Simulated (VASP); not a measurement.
# InGaO2 (P1) in VASP: relaxation of cell and atoms with PBE

Aim: the relaxation of cell and atoms of InGaO2 with PBE.

Program: VASP 6.6.1. These are calculated values, not measurements. Logs are shortened: lines on timing, memory, paths and dates and some standing lists are left out, and cuts for length are marked.

## 1. The cell of the first run

The typed cell holds 8 atoms: a = 6.966 Å, b = 13.913 Å, c = 6.858 Å, α = 25.22°, β = 25.72°, γ = 25.43°.

## 2. Relaxation of cell and atoms, PBE

INCAR

```
SYSTEM = InGaO2
  PREC = Normal
  ENCUT = 520
  EDIFF = 1E-5
  ISMEAR = 0
  SIGMA = 0.15
  LREAL = Auto
  LASPH = .TRUE.
  NELM = 80
  ALGO = Fast
  ISIF = 3
  LWAVE = .FALSE.
  LCHARG = .FALSE.
  GGA = PE
  IBRION = 2
  NSW = 110
  EDIFFG = -0.03
  ISYM = 0
  KPAR = 8
```

KPOINTS

```
regular mesh
0
G
  9 5 9
  0 0 0
```

POSCAR

```
InGaO2
1.0
    1.5428707900      1.0273674400      6.7150995100
   -3.0436568300      1.9842730200     13.4298768100
   -0.0199897000     -1.6238873200      6.6625836800
In Ga O
2 2 4
Direct
    0.9996172400      0.9908946900      0.0225923200
    0.9847214800      0.5113176800      0.0033831800
    0.4892282300      0.2474624000      0.5155721600
    0.4752321500      0.7497927600      0.5217965200
    0.1274709700      0.0580930200      0.1119685500
    0.1290280700      0.5629027400      0.1017446400
    0.9136479400      0.4533530300      0.8388577500
    0.9046349900      0.9341212300      0.8929280300
```

Potentials or basis: VASP PAW PBE potentials, release 64 (In_d, Ga_d, O).

The run is started by

```bash
$ cat potpaw_PBE.64/In_d/POTCAR potpaw_PBE.64/Ga_d/POTCAR potpaw_PBE.64/O/POTCAR > POTCAR
$ mpirun -np 8 vasp_std > vasp.out
```

OUTCAR:

```text
SYSTEM = InGaO2
   PREC = Normal
   ENCUT = 520
   EDIFF = 1E-5
   ISMEAR = 0
   LREAL = Auto
   LASPH = .TRUE.
   NELM = 80
   ISIF = 3
   GGA = PE
   IBRION = 2
   NSW = 110
   EDIFFG = -0.03
   ISYM = 0

 ion  position               nearest neighbor table
   1  1.000  0.991  0.023-   8 2.26   5 2.36   2 2.93   2 2.98   2 3.11   2 3.15
   2  0.985  0.511  0.003-   6 2.32   7 2.35   1 2.93   1 2.98   1 3.11   1 3.15
   3  0.489  0.247  0.516-   7 1.98   5 1.99   6 2.00   5 2.06   8 2.09   7 2.24
   4  0.475  0.750  0.522-   6 1.93   5 1.96   8 2.01   7 2.01   6 2.08   8 2.17
   5  0.127  0.058  0.112-   4 1.96   3 1.99   3 2.06   1 2.36
   6  0.129  0.563  0.102-   4 1.93   3 2.00   4 2.08   2 2.32
   7  0.914  0.453  0.839-   3 1.98   4 2.01   3 2.24   2 2.35
   8  0.905  0.934  0.893-   4 2.01   3 2.09   4 2.17   1 2.26

IMPORTANT INFORMATION: All symmetrisations will be switched off!
NOSYMM: (Re-)initialisation of all symmetry stuff for point group C_1.

----------------------------------------------------------------------------------------

                                     Primitive cell

  volume of cell :     108.0591

  direct lattice vectors                    reciprocal lattice vectors
     1.542870790  1.027367440  6.715099510     0.324165119  0.185177914  0.046106442
    -3.043656830  1.984273020 13.429876810    -0.164257209  0.096370767  0.022995856
    -0.019989700 -1.623887320  6.662583680     0.004375637 -0.380893625  0.057268945

  length of vectors
     6.966239700 13.912684049  6.857654913     0.376164443  0.191824307  0.385199730

  position of ions in fractional coordinates (direct lattice)
     0.999617240  0.990894690  0.022592320
     0.984721480  0.511317680  0.003383180
     0.489228230  0.247462400  0.515572160
     0.475232150  0.749792760  0.521796520
     0.127470970  0.058093020  0.111968550
     0.129028070  0.562902740  0.101744640
     0.913647940  0.453353030  0.838857750
     0.904634990  0.934121230  0.892928030

  ion indices of the primitive-cell ions
   primitive index   ion index
                 1           1
                 2           2
                 3           3
                 4           4
                 5           5
                 6           6
                 7           7
                 8           8

----------------------------------------------------------------------------------------

 KPOINTS: regular mesh
[... 90 lines left out ...]
  Fermi-wavevector in a.u.,A,eV,Ry     =   1.455880  2.751214 28.838726  2.119587
  Thomas-Fermi vector in A             =   2.572863
   LORBIT       =      0    0 simple, 1 ext, 2 COOP (PROOUT), +10 PAW based schemes
   GGA     = PE    functional components
   LHFCALC =     F    Hartree Fock is set to
   AEXX    =    0.0000 exact exchange contribution
   IVDW    =     0    specifies the selected vdW correction
   LEPSILON=     F    determine dielectric tensor
   LRPA    =     F    only Hartree local field effects (RPA)
 conjugate gradient relaxation of ions
 non-spin polarized calculation
 RMM-DIIS sequential band-by-band and
 Gauss-broadening in eV      SIGMA  =   0.15
  energy-cutoff  :      520.00
  volume of cell :      108.06
 maximum number of plane-waves:      2927
   NGX = 25   NGY = 51   NGZ = 25

--------------------------------------- Ionic step        1  -------------------------------------------

 number of electron      76.0000034 magnetization

 Free energy of the ion-electron system (eV)
  ---------------------------------------------------
  ext. energy  EPLUGINS =         0.00000000
  ---------------------------------------------------
  free energy    TOTEN  =       -41.71721926 eV

  energy without entropy =      -41.71106932  energy(sigma->0) =      -41.71414429

------------------------ aborting loop because EDIFF is reached ----------------------------------------

  FORCE on cell =-STRESS in cart. coord.  units (eV):
  Direction    XX          YY          ZZ          XY          YZ          ZX
  --------------------------------------------------------------------------------------
  -------------------------------------------------------------------------------------
  Total       -1.2740049      1.1377117     -1.9719465     -1.2890281     -1.2869349     -0.3452929
  in kB      -18.8894934     16.8686933    -29.2377776    -19.1122415    -19.0812060     -5.1196098
  external PRESSURE =     -10.4195259 kB  Pullay stress =       0.0000000 kB
[... 107 lines left out ...]
  FREE ENERGIE OF THE ION-ELECTRON SYSTEM (eV)
  ---------------------------------------------------
  free  energy   TOTEN  =       -41.9760140791 eV

  energy  without entropy=      -41.9704976496  energy(sigma->0) =      -41.97325586

[... ionic steps 4 to 12 ...]

--------------------------------------- Ionic step       13  -------------------------------------------

 number of electron      75.9999965 magnetization

------------------------ aborting loop because EDIFF is reached ----------------------------------------
[... 79 lines left out ...]
--------------------------------------- Ionic step       15  -------------------------------------------

 number of electron      75.9999964 magnetization

 Free energy of the ion-electron system (eV)
  ---------------------------------------------------
  ext. energy  EPLUGINS =         0.00000000
  ---------------------------------------------------
  free energy    TOTEN  =       -42.04668965 eV

  energy without entropy =      -42.04144862  energy(sigma->0) =      -42.04406914

 E-fermi :   6.9628     XC(G=0): -11.2596

 val. band max:        6.9586003804   @ k =  -0.4444   0.2000  -0.0000
 cond. band min:       6.9644129093   @ k =   0.0000  -0.2000   0.4444
 fundamental gap:      0.0058125289
 Fermi energy:         6.9628297064

 k-point     1 :       0.0000    0.0000    0.0000
  band No.  band energies     occupation
      1     -13.2467      2.00000
      2     -11.8526      2.00000
      3     -11.8325      2.00000
      4     -11.4931      2.00000
      5      -8.2446      2.00000
      6      -8.0290      2.00000
[... 1141 lines left out ...]
     44      13.7065      0.00000
     45      14.0589      0.00000

 [... further k-points ...]

------------------------ aborting loop because EDIFF is reached ----------------------------------------

  FORCE on cell =-STRESS in cart. coord.  units (eV):
  Direction    XX          YY          ZZ          XY          YZ          ZX
  --------------------------------------------------------------------------------------
  -------------------------------------------------------------------------------------
  Total       -0.0459953      0.0252568      0.0152714     -0.0098204     -0.0110167      0.0080749
  in kB       -0.6948406      0.3815495      0.2307015     -0.1483540     -0.1664266      0.1219851
  external PRESSURE =      -0.0275299 kB  Pullay stress =       0.0000000 kB
[... 23 lines left out ...]
  FREE ENERGIE OF THE ION-ELECTRON SYSTEM (eV)
  ---------------------------------------------------
  free  energy   TOTEN  =       -42.0466896520 eV

  energy  without entropy=      -42.0414486181  energy(sigma->0) =      -42.04406914

 reached required accuracy - stopping structural energy minimisation
```

OSZICAR:

```text
N       E                     dE             d eps       ncg     rms          rms(c)
DAV:   1     0.986877019171E+03    0.98688E+03   -0.35703E+04 19064   0.278E+03
DAV:   2     0.155176901537E+03   -0.83170E+03   -0.80269E+03 19339   0.712E+02
DAV:   3    -0.320311891729E+02   -0.18721E+03   -0.18116E+03 20734   0.269E+02
[... 133 lines left out ...]
DAV:   1    -0.420465473551E+02   -0.17440E-03   -0.13192E-01 20612   0.214E+00    0.133E-01
RMM:   2    -0.420466501422E+02   -0.10279E-03   -0.38676E-03 23542   0.510E-01    0.596E-02
RMM:   3    -0.420466731801E+02   -0.23038E-04   -0.11300E-03 25628   0.259E-01    0.218E-02
RMM:   4    -0.420466864560E+02   -0.13276E-04   -0.26637E-04 24942   0.121E-01    0.170E-02
RMM:   5    -0.420466896520E+02   -0.31961E-05   -0.58617E-05 16625   0.570E-02
  15 F= -.42046690E+02 E0= -.42044069E+02  d E =-.316086E-03
```

Run time: 1.8 h. Hardware: 8 MPI ranks of Intel Xeon Platinum 8375C at 2.90GHz (Ice Lake), shared host; peak memory 0.8 GiB.

Results:

```
Free energy                           : -42.0467 eV
Relaxed volume                        : 13.26 Å³/atom
Relaxed cell                          : a = 6.852 Å, b = 13.708 Å, c = 6.852 Å, α = 25.63°, β = 25.63°, γ = 25.65°
Space group after relaxing (to 0.1 Å) : R-3m (No. 166)
Energy gained by relaxing             : 41.2 meV/atom
Ionic steps                           : 15
Pressure after relaxing               : 0.0 GPa
Largest force after relaxing          : 0.013 eV/Å
Band gap on the k mesh                : zero (bands 38 and 39 overlap by 0.50 eV)
```

Forces on the atoms (eV/Å):
```
In   0.003  0.006 -0.011
In   0.005  0.008 -0.003
Ga   0.003 -0.004  0.002
Ga  -0.003 -0.005  0.011
O    0.003 -0.004  0.005
O    0.002 -0.007 -0.010
O   -0.012  0.002  0.004
O   -0.001  0.005  0.002
```

The path:
```
step  energy change (eV)  largest force (eV/Å)  pressure (GPa)  volume (Å³)
   1              0.0000                1.6107           -1.04       108.06
   2             -0.2556                0.6433           -0.79       106.67
   3             -0.2588                0.6162           -0.33       106.47
   4             -0.3156                0.2127            0.49       105.73
   5             -0.3185                0.1706            0.59       105.54
   6             -0.3264                0.1071           -0.27       106.30
   7             -0.3265                0.1043           -0.57       106.40
   8             -0.3286                0.0688            0.12       105.94
   9             -0.3286                0.0686            0.01       106.01
  10             -0.3286                0.0678            0.21       105.99
  11             -0.3286                0.0694            0.18       106.00
  12             -0.3292                0.0475            0.00       106.11
  13             -0.3292                0.0404            0.01       106.11
  14             -0.3292                0.0414           -0.06       106.11
  15             -0.3295                0.0126            0.00       106.06
```

Final structure:
```yaml
crystal:
  lattice:
    - [1.51805, 0.87966, 6.62335]
    - [-3.04773, 1.75961, 13.24862]
    - [-0.00215, -1.75206, 6.62386]
  atoms:
    - { symbol: In, position: [0.99608, 0.00109, 0.00782] }
    - { symbol: In, position: [0.99648, 0.50111, 0.00752] }
    - { symbol: Ga, position: [0.50570, 0.25103, 0.49836] }
    - { symbol: Ga, position: [0.50531, 0.75107, 0.49841] }
    - { symbol: O, position: [0.11975, 0.05874, 0.11425] }
    - { symbol: O, position: [0.12032, 0.55879, 0.11385] }
    - { symbol: O, position: [0.89044, 0.44296, 0.88404] }
    - { symbol: O, position: [0.88950, 0.94314, 0.88458] }
```

Caveat: spin-orbit coupling is left out, which moves the levels of the heavy elements.
